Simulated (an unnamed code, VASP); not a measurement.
# Two plane-wave programs on Be2CdS2

INCAR

```
SYSTEM = Be2CdS2
PREC     = Accurate       ! precision mode
ENCUT    = 600            ! plane-wave cutoff, eV
EDIFF    = 1E-6           ! SCF threshold, eV
ISMEAR   = 0              ! smearing method
SIGMA    = 0.1            ! smearing width, eV
LREAL    = .FALSE.        ! projectors in reciprocal space
LASPH    = .TRUE.         ! aspherical terms in the spheres
NELM     = 100            ! most SCF steps
ALGO     = Normal         ! electronic algorithm
ISIF     = 3              ! what is computed and relaxed
LWAVE    = .FALSE.        ! write WAVECAR
LCHARG   = .FALSE.        ! write CHGCAR
GGA      = PE             ! functional
IBRION   = 2              ! ionic algorithm
NSW      = 90             ! ionic steps
EDIFFG   = -0.04          ! ionic threshold
```

File KPOINTS:

```
regular mesh
0
G
  6 6 6
  0 0 0
```

POSCAR

```
Be2CdS2
1.0
    1.7089049600     -6.4295855600      0.0000000000
    1.7089049600      6.4295855600      0.0000000000
    0.0000000000      0.0000000000      3.4529503100
Be Cd S
2 1 2
Direct
    0.8531400000      0.1468600000      0.0000000000
    0.1468600000      0.8531400000      0.0000000000
    0.5000000000      0.5000000000      0.5000000000
    0.7059900000      0.2940100000      0.5000000000
    0.2940100000      0.7059900000      0.5000000000
```

Input for the unnamed code:

```yaml
crystal:
  lattice:
    - [1.70890496, -6.42958556, 0.0]
    - [1.70890496, 6.42958556, 0.0]
    - [0.0, 0.0, 3.45295031]
  atoms:
    - { symbol: Be, position: [0.85314, 0.14686, 0.0] }
    - { symbol: Be, position: [0.14686, 0.85314, 0.0] }
    - { symbol: Cd, position: [0.5, 0.5, 0.5] }
    - { symbol: S, position: [0.70599, 0.29401, 0.5] }
    - { symbol: S, position: [0.29401, 0.70599, 0.5] }
basis:
  ecutwfc: 420
kpoints:
  mp_grid: { grid: [6, 6, 6] }
hamiltonian:
  xc: pbe
scf:
  occupations: { method: gaussian, width: 0.1 }
  lower_state_search: "off"
output:
  forces: true
  stress: true
  eigenvalues: true
relax:
  adjacent_minimum: "off"
  f_tol: 0.04
  max_steps: 70
  cell: { stress_tol: 0.4 }
```

Change from the starting cell: species swapped into the AlCr2B2 type (Cmmm, No. 65).

Alike in both runs: task relaxation of cell and atoms; functional PBE; k mesh 6 × 6 × 6; occupations gaussian, width 0.1 eV; no spin polarisation.

|  | VASP | unnamed code |
| --- | --- | --- |
| version | VASP 6.6.1 | unnamed code |
| potentials or method | VASP PAW PBE potentials, release 64 (Be, Cd, S) | scalar-relativistic, plane waves, PAW |
| plane-wave cutoff (eV) | 600 | 420 |
| valence electrons in the cell | 28 | 36 |

```csv
,VASP,unnamed code,unnamed code less VASP
"gap on the k mesh at the Fermi level, each at its own relaxed structure (eV)",none,none,-
relaxed volume (Å³/atom),19.16,20.29,+1.135
relaxed length of the cell vector where the two differ most in proportion (Å),10.253,10.861,+0.6079
```

A gap of «none» marks a metal or a gap that the smearing closes. One of these differences is far larger than is usual between the two programs; its cause wasn't traced. VASP's potentials hold 28 valence electrons a cell and the unnamed code's 36, so a difference there can come from the potentials and not from the codes.

Noted on VASP's run: the volume moved by over 15 %.

Run times:

- unnamed code: 6.8 min of wall time on 1 thread of an AMD EPYC (Zen 3), started by `dft run input.yaml --threads 1 --pin off --max-ram 2560MiB --backend cpu --events-out ev --progress --plain --runs-dir out`.

Each time is that of a single run on a shared host, so it is rough. The unnamed code's time covers its whole relaxation, of 27 steps. The unnamed code was a development build.
